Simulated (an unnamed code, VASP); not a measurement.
**One calculation of BN, two programs**

```
CELL_PARAMETERS angstrom
2.55000 0.00000 0.00000
-1.27500 2.20836 0.00000
0.00000 0.00000 4.21000
ATOMIC_POSITIONS crystal
B 0.33333 0.66667 0.00000
B 0.66667 0.33333 0.50000
N 0.33333 0.66667 0.37400
N 0.66667 0.33333 0.87400
```

Alike in both runs: task single point; functional LDA; k mesh 9 × 9 × 4; occupations gaussian, width 0.1 eV; no spin polarisation.

|  | VASP | unnamed code |
| --- | --- | --- |
| version | VASP 6.6.1 | unnamed code |
| potentials or method | VASP PAW LDA potentials, release 64 (B, N) | scalar-relativistic, plane waves, PAW |
| plane-wave cutoff (eV) | 600 | 420 |
| valence electrons in the cell | 16 | 16 |

The unnamed code gave:

```
gap on the k mesh at the Fermi level (eV)                     : 4.95
least direct gap on the mesh (eV)                             : 8.11
pressure (GPa)                                                : -11.4
traceless stress, the component that is largest in VASP (GPa) : 1.33
rms of the force components (eV/Å)                            : 0.037
```

Problem. Which values does VASP return?

Solution. gap on the k mesh at the Fermi level (eV): 4.93; least direct gap on the mesh (eV): 8.11; pressure (GPa): -10.6; traceless stress, the component that is largest in VASP (GPa): 1.32; rms of the force components (eV/Å): 0.036.

The unnamed code warns that its potentials were made for another functional, while VASP's fit it. LDA's correlation is that of Perdew and Zunger in VASP and of Perdew and Wang (1992) in the unnamed code. Atom by atom the forces differ by 0.001 eV/Å (rms over components).

Cost of the runs:

- unnamed code: 3.3 s of wall time on 4 threads of an AMD EPYC (Zen 3), started by `dft run input.yaml --threads 4 --pin off --max-ram 10240MiB --backend cpu --events-out ev --progress --plain --runs-dir out`.

Each run was timed once on a host shared with other jobs, which can slow it. A run may also have computed things that aren't shown. The unnamed code was a development build.
